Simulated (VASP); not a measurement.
Input of a VASP 6.6.1 run:

File INCAR:

```
PREC = Accurate
ENCUT = 400
EDIFF = 1E-8
ISMEAR = -1
SIGMA = 0.03
LREAL = F
LASPH = T
NELM = 120
ALGO = Normal
ISIF = 2
LWAVE = F
LCHARG = F
GGA = PE
LEFG = T
NBANDS = 12
GGA_COMPAT = F
```

Contents of KPOINTS:

```
regular mesh
0
Gamma
  14 14 14
```

POSCAR

```
Au
1.0
    0.0000000000      2.0785474462      2.0785474462
    2.0785474462      0.0000000000      2.0785474462
    2.0785474462      2.0785474462      0.0000000000
Au
1
Direct
    0.0000000000      0.0000000000      0.0000000000
```

Potentials or basis: VASP PAW PBE potentials, release 64 (Au).

The run is started by

```sh
$ cat potpaw_PBE.64/Au/POTCAR > POTCAR
$ mpirun -np 1 vasp_std > vasp.out
```

(1) Estimate the pressure.

(2) Estimate the band gap on the k mesh.

## Answers

(1) -0.2 GPa.

(2) zero (an odd number of electrons rules out a gap without spin polarisation).

Caveat: spin-orbit coupling is left out, which moves the levels of the heavy elements.

The VASP run behind this took 16 s of wall time on one MPI rank of Intel Xeon (Emerald Rapids). The host was shared with other jobs, which can slow a run.
